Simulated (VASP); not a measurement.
# GePtN4 (P4/mmm) in VASP: single point with PBE

Aim: the single point of GePtN4 with PBE.

All numbers are computed with VASP 6.6.1; they aren't measurements. Logs are shortened: lines on timing, memory, paths and dates and some standing lists are left out, and cuts for length are marked.

## 1. The cell of the first run

It takes space group P4/mmm (No. 123, tetragonal). Conventional cell: a = 3.710 Å, b = 3.710 Å, c = 8.756 Å, α = 90.00°, β = 90.00°, γ = 90.00°. Within 3.5 Å of Ge (site symmetry 4/mmm) lie 8 N at 2.69 Å. Pt (site symmetry 4/mmm) has 4 N at 1.85 Å within 2.5 Å. Within 2.5 Å of N (site symmetry mmm) lie 2 Pt at 1.85 Å. Within 1.6 Å of N (site symmetry 4mm) lie 1 N at 1.19 Å.

## 2. Single point, PBE

Contents of INCAR:

```
SYSTEM = GePtN4
  ALGO = Normal
  EDIFF = 1E-6
  ENCUT = 1330
  GGA = PE
  GGA_COMPAT = .FALSE.
  ISIF = 2
  ISMEAR = 0
  LASPH = .TRUE.
  LCHARG = .FALSE.
  LREAL = .FALSE.
  LWAVE = .FALSE.
  NBANDS = 35
  NELM = 120
  PREC = Accurate
  SIGMA = 0.1
```

Contents of KPOINTS:

```
k-points
0
G
  6 6 4
  0 0 0
```

Contents of POSCAR:

```
GePtN4
1.0
    3.7096182779      0.0000000000      0.0000000000
    0.0000000000      3.7096182779      0.0000000000
    0.0000000000      0.0000000000      8.7564891671
Ge Pt N
1 1 4
Direct
    0.5000000000      0.5000000000      0.5000000000
    0.0000000000      0.0000000000      0.0000000000
    0.5000000000      0.0000000000      0.0000000000
    0.0000000000      0.5000000000      0.0000000000
    0.0000000000      0.0000000000      0.4318124527
    0.0000000000      0.0000000000      0.5681875473
```

Potentials or basis: VASP PAW PBE potentials, release 64 (Ge_d, Pt_sv_GW, N_h).

Run with:

```
$ cat potpaw_PBE.64/Ge_d/POTCAR potpaw_PBE.64/Pt_sv_GW/POTCAR potpaw_PBE.64/N_h/POTCAR > POTCAR
$ mpirun -np 1 vasp_std > vasp.out
```

OUTCAR:

```text
SYSTEM = GePtN4
   EDIFF = 1E-6
   ENCUT = 1330
   GGA = PE
   ISIF = 2
   ISMEAR = 0
   LASPH = .TRUE.
   LREAL = .FALSE.
   NELM = 120
   PREC = Accurate

 ion  position               nearest neighbor table
   1  0.500  0.500  0.500-
   2  0.000  0.000  0.000-   3 1.85   4 1.85   4 1.85   3 1.85
   3  0.500  0.000  0.000-   2 1.85   2 1.85
   4  0.000  0.500  0.000-   2 1.85   2 1.85
   5  0.000  0.000  0.432-   6 1.19
   6  0.000  0.000  0.568-   5 1.19

  LATTYP: Found a simple tetragonal cell.
 ALAT       =     3.7096182779
 C/A-ratio  =     2.3604825379

  Lattice vectors:

 A1 = (   3.7096182779,   0.0000000000,   0.0000000000)
 A2 = (   0.0000000000,   3.7096182779,   0.0000000000)
 A3 = (   0.0000000000,   0.0000000000,   8.7564891671)

Analysis of symmetry for initial positions (statically):
=====================================================================
 Subroutine PRICEL returns:
 Original cell was already a primitive cell.

 Routine SETGRP: Setting up the symmetry group for a
 simple tetragonal supercell.

 Subroutine GETGRP returns: Found 16 space group operations
 (whereof 16 operations were pure point group operations)
 out of a pool of 16 trial point group operations.

The static configuration has the point symmetry D_4h.

Analysis of symmetry for dynamics (positions and initial velocities):
=====================================================================
 Subroutine PRICEL returns:
 Original cell was already a primitive cell.

 Routine SETGRP: Setting up the symmetry group for a
 simple tetragonal supercell.

 Subroutine GETGRP returns: Found 16 space group operations
 (whereof 16 operations were pure point group operations)
 out of a pool of 16 trial point group operations.

The dynamic configuration has the point symmetry D_4h.

 Subroutine INISYM returns: Found 16 space group operations
 (whereof 16 operations are pure point group operations),
 and found     1 'primitive' translations

----------------------------------------------------------------------------------------

                                     Primitive cell

  volume of cell :     120.5004

  direct lattice vectors                    reciprocal lattice vectors
     3.709618278  0.000000000  0.000000000     0.269569515  0.000000000  0.000000000
     0.000000000  3.709618278  0.000000000     0.000000000  0.269569515  0.000000000
     0.000000000  0.000000000  8.756489167     0.000000000  0.000000000  0.114201021

  length of vectors
     3.709618278  3.709618278  8.756489167     0.269569515  0.269569515  0.114201021

  position of ions in fractional coordinates (direct lattice)
     0.500000000  0.500000000  0.500000000
     0.000000000  0.000000000  0.000000000
     0.500000000  0.000000000  0.000000000
     0.000000000  0.500000000  0.000000000
     0.000000000  0.000000000  0.431812453
     0.000000000  0.000000000  0.568187547

  ion indices of the primitive-cell ions
   primitive index   ion index
                 1           1
                 2           2
                 3           3
                 4           4
                 5           5
                 6           6

----------------------------------------------------------------------------------------

 KPOINTS: k-points

Automatic generation of k-mesh.
 Grid dimensions read from file:
 generate k-points for:    6    6    4

 Generating k-lattice:

  Cartesian coordinates                     Fractional coordinates (reciprocal lattice)
     0.044928252  0.000000000  0.000000000     0.166666667  0.000000000  0.000000000
     0.000000000  0.044928252  0.000000000     0.000000000  0.166666667  0.000000000
     0.000000000  0.000000000  0.028550255     0.000000000  0.000000000  0.250000000

  Length of vectors
     0.044928252  0.044928252  0.028550255

  Shift w.r.t. Gamma in fractional coordinates (k-lattice)
     0.000000000  0.000000000  0.000000000

 Subroutine IBZKPT returns following result:
 ===========================================

 Found     30 irreducible k-points:

 Following reciprocal coordinates:
            Coordinates               Weight
  0.000000  0.000000  0.000000      1.000000
  0.166667  0.000000  0.000000      4.000000
  0.333333  0.000000  0.000000      4.000000
  0.500000  0.000000  0.000000      2.000000
  0.166667  0.166667  0.000000      4.000000
  0.333333  0.166667  0.000000      8.000000
[... 16 lines left out ...]
  0.333333  0.000000  0.500000      4.000000
  0.500000  0.000000  0.500000      2.000000
 [... further k-points ...]
   k-points           NKPTS =     30   k-points in BZ     NKDIM =     30   number of bands    NBANDS=     35
   number of dos      NEDOS =    301   number of ions     NIONS =      6
   total plane-waves  NPLWV = 248832
   dimension x,y,z NGX =    48 NGY =   48 NGZ =  108
   dimension x,y,z NGXF=    96 NGYF=   96 NGZF=  216
   ions per type =               1   1   4
   NGX,Y,Z   is equivalent  to a cutoff of  21.51, 21.51, 20.50 a.u.
   NGXF,Y,Z  is equivalent  to a cutoff of  43.02, 43.02, 41.01 a.u.
 SYSTEM =  GePtN4
   PREC   = accura    normal or accurate (medium, high low for compatibility)
   ISTART =      0    job   : 0-new  1-cont  2-samecut
   ICHARG =      2    charge: 1-file 2-atom 10-const
   ISPIN  =      1    spin polarized calculation?
   LNONCOLLINEAR =      F non collinear calculations
   LSORBIT =      F    spin-orbit coupling
   LASPH  =      T    aspherical Exc in radial PAW
   ENCUT  = 1330.0 eV  97.75 Ry    9.89 a.u.  11.03 11.03 26.04*2*pi/ulx,y,z
   NELM   =    120;   NELMIN=  2; NELMDL= -5     # of ELM steps
   EDIFF  = 0.1E-05   stopping-criterion for ELM
   LREAL  =      F    real-space projection
   EDIFFG = 0.1E-04   stopping-criterion for IOM
   NSW    =      0    number of steps for IOM
   IBRION =     -1    ionic relax: 0-MD 1-quasi-New 2-CG
   NFREE  =      0    steps in history (QN), initial steepest desc. (CG)
   ISIF   =      2    stress and relaxation
   ISYM   =      2    0-nonsym 1-usesym 2-fastsym
   POTIM  = 0.5000    time-step for ionic-motion
   TEBEG  =    0.0;   TEEND  =   0.0 temperature during run
   PSTRESS=    0.0 pullay stress
   NELECT =      52.0000    total number of electrons
   NUPDOWN=      -1.0000    fix difference up-down
   EMIN   =  10.00;   EMAX   =-10.00  energy-range for DOS
   EFERMI =   0.00;   METHOD = LEGACY
   ISMEAR =     0;   SIGMA  =   0.10  broadening in eV -4-tet -1-fermi 0-gaus
   EFERMI_NEDOS =   21; number of points for ismear=-14 and -15
   IALGO  =     38    algorithm
   IMIX   =      4    mixing-type and parameters
     AMIX     =   0.40;   BMIX     =  1.00
     AMIX_MAG =   1.60;   BMIX_MAG =  1.00
  volume/ion in A,a.u.               =      20.08       135.53
  Fermi-wavevector in a.u.,A,eV,Ry     =   1.237124  2.337825 20.823377  1.530475
  Thomas-Fermi vector in A             =   2.371704
   LORBIT       =      0    0 simple, 1 ext, 2 COOP (PROOUT), +10 PAW based schemes
   GGA     = PE    functional components
   LHFCALC =     F    Hartree Fock is set to
   AEXX    =    0.0000 exact exchange contribution
   IVDW    =     0    specifies the selected vdW correction
   LEPSILON=     F    determine dielectric tensor
   LRPA    =     F    only Hartree local field effects (RPA)
 non-spin polarized calculation
 Gauss-broadening in eV      SIGMA  =   0.10
  energy-cutoff  :     1330.00
  volume of cell :      120.50
 maximum number of plane-waves:     13336
 NGX is ok and might be reduce to    48

 number of electron      52.0000000 magnetization

 Free energy of the ion-electron system (eV)
  ---------------------------------------------------
  ext. energy  EPLUGINS =         0.00000000
  ---------------------------------------------------
  free energy    TOTEN  =       -35.87679896 eV

  energy without entropy =      -35.87023459  energy(sigma->0) =      -35.87351678

 E-fermi :   1.8567     XC(G=0):  -8.4008

 val. band max:        1.7788351877   @ k =   0.5000   0.0000   0.0000
 cond. band min:       1.9425043881   @ k =   0.3333   0.3333   0.5000
 fundamental gap:      0.1636692004
 Fermi energy:         1.8566932223

 k-point     1 :       0.0000    0.0000    0.0000
  band No.  band energies     occupation
      1     -99.1281      2.00000
      2     -53.5253      2.00000
      3     -53.5253      2.00000
      4     -52.4505      2.00000
      5     -24.0308      2.00000
      6     -24.0201      2.00000
[... 27 lines left out ...]
     34       7.1885      0.00000
     35       7.5066      0.00000

 k-point     2 :       0.1667    0.0000    0.0000
  band No.  band energies     occupation
      1     -99.1281      2.00000
      2     -53.5268      2.00000
      3     -53.5251      2.00000
      4     -52.4503      2.00000
      5     -24.0289      2.00000
      6     -24.0214      2.00000
[... 27 lines left out ...]
     34       7.5062      0.00000
     35       8.4960      0.00000

 k-point     3 :       0.3333    0.0000    0.0000
  band No.  band energies     occupation
      1     -99.1281      2.00000
      2     -53.5298      2.00000
      3     -53.5247      2.00000
      4     -52.4499      2.00000
      5     -24.0251      2.00000
      6     -24.0241      2.00000
[... 27 lines left out ...]
     34       8.1037      0.00000
     35       8.4258      0.00000

 k-point     4 :       0.5000    0.0000    0.0000
  band No.  band energies     occupation
      1     -99.1281      2.00000
      2     -53.5313      2.00000
      3     -53.5245      2.00000
      4     -52.4496      2.00000
      5     -24.0254      2.00000
      6     -24.0232      2.00000
[... 27 lines left out ...]
     34       8.1329      0.00000
     35       8.3845      0.00000

 k-point     5 :       0.1667    0.1667    0.0000
  band No.  band energies     occupation
      1     -99.1281      2.00000
      2     -53.5266      2.00000
      3     -53.5266      2.00000
      4     -52.4501      2.00000
      5     -24.0269      2.00000
      6     -24.0242      2.00000
[... 638 lines left out ...]
 k-point    22 :       0.1667    0.0000    0.5000
  band No.  band energies     occupation
      1     -99.1281      2.00000
      2     -53.5268      2.00000
      3     -53.5251      2.00000
      4     -52.4503      2.00000
      5     -24.0289      2.00000
      6     -24.0214      2.00000
[... 27 lines left out ...]
     34       7.6295      0.00000
     35       8.5756      0.00000

 k-point    23 :       0.3333    0.0000    0.5000
  band No.  band energies     occupation
      1     -99.1281      2.00000
      2     -53.5298      2.00000
      3     -53.5247      2.00000
      4     -52.4499      2.00000
      5     -24.0251      2.00000
      6     -24.0241      2.00000
[... 27 lines left out ...]
     34       8.0648      0.00000
     35       9.2571      0.00000

 k-point    24 :       0.5000    0.0000    0.5000
  band No.  band energies     occupation
      1     -99.1281      2.00000
      2     -53.5313      2.00000
      3     -53.5244      2.00000
      4     -52.4496      2.00000
      5     -24.0254      2.00000
      6     -24.0232      2.00000
[... 27 lines left out ...]
     34       8.6706      0.00000
     35       8.9041      0.00000

 [... further k-points ...]

------------------------ aborting loop because EDIFF is reached ----------------------------------------

  FORCE on cell =-STRESS in cart. coord.  units (eV):
  Direction    XX          YY          ZZ          XY          YZ          ZX
  --------------------------------------------------------------------------------------
  -------------------------------------------------------------------------------------
  Total       -0.0226994     -0.0226994      0.1644972      0.0000000     -0.0000000     -0.0000000
  in kB       -0.3018122     -0.3018122      2.1871608      0.0000000     -0.0000000     -0.0000000
  external PRESSURE =       0.5278454 kB  Pullay stress =       0.0000000 kB

 VOLUME and BASIS-vectors are now :
 -----------------------------------------------------------------------------
  energy-cutoff  :     1330.00
  volume of cell :      120.50
      direct lattice vectors                 reciprocal lattice vectors
     3.709618278  0.000000000  0.000000000     0.269569515  0.000000000  0.000000000
     0.000000000  3.709618278  0.000000000     0.000000000  0.269569515  0.000000000
     0.000000000  0.000000000  8.756489167     0.000000000  0.000000000  0.114201021

 POSITION                                       TOTAL-FORCE (eV/Angst)
 -----------------------------------------------------------------------------------
      1.85481      1.85481      4.37824         0.000000      0.000000      0.000000
      0.00000      0.00000      0.00000         0.000000      0.000000      0.000000
      1.85481      0.00000      0.00000         0.000000      0.000000      0.000000
      0.00000      1.85481      0.00000         0.000000      0.000000      0.000000
      0.00000      0.00000      3.78116         0.000000     -0.000000      0.027192
      0.00000      0.00000      4.97533        -0.000000      0.000000     -0.027192
 -----------------------------------------------------------------------------------
    total drift:                                0.000000     -0.000000      0.000000

  FREE ENERGIE OF THE ION-ELECTRON SYSTEM (eV)
  ---------------------------------------------------
  free  energy   TOTEN  =       -35.8767989638 eV

  energy  without entropy=      -35.8702345900  energy(sigma->0) =      -35.87351678
```

It took 8.5 min on 1 thread of Intel Xeon 6975P-C (Granite Rapids), shared host; peak memory 0.9 GiB.

Results:

| Quantity | Value |
| --- | --- |
| Free energy | -35.8768 eV |
| Pressure | 0.1 GPa |
| Largest force | 0.027 eV/Å |
| Band gap on the k mesh | zero (bands 26 and 27 overlap by 1.44 eV) |

Forces in eV/Å, atoms in the order of the input:
```
Ge   0.000  0.000  0.000
Pt   0.000  0.000  0.000
N    0.000  0.000  0.000
N    0.000  0.000  0.000
N    0.000  0.000  0.027
N    0.000  0.000 -0.027
```

Stress tensor (GPa, compression positive):
```
-0.03  0.00  0.00
 0.00 -0.03  0.00
 0.00  0.00  0.22
```

Caveat: spin-orbit coupling is left out, which moves the levels of the heavy elements.

The gap in the log of VASP goes by the Fermi energy; the results here count the filled bands.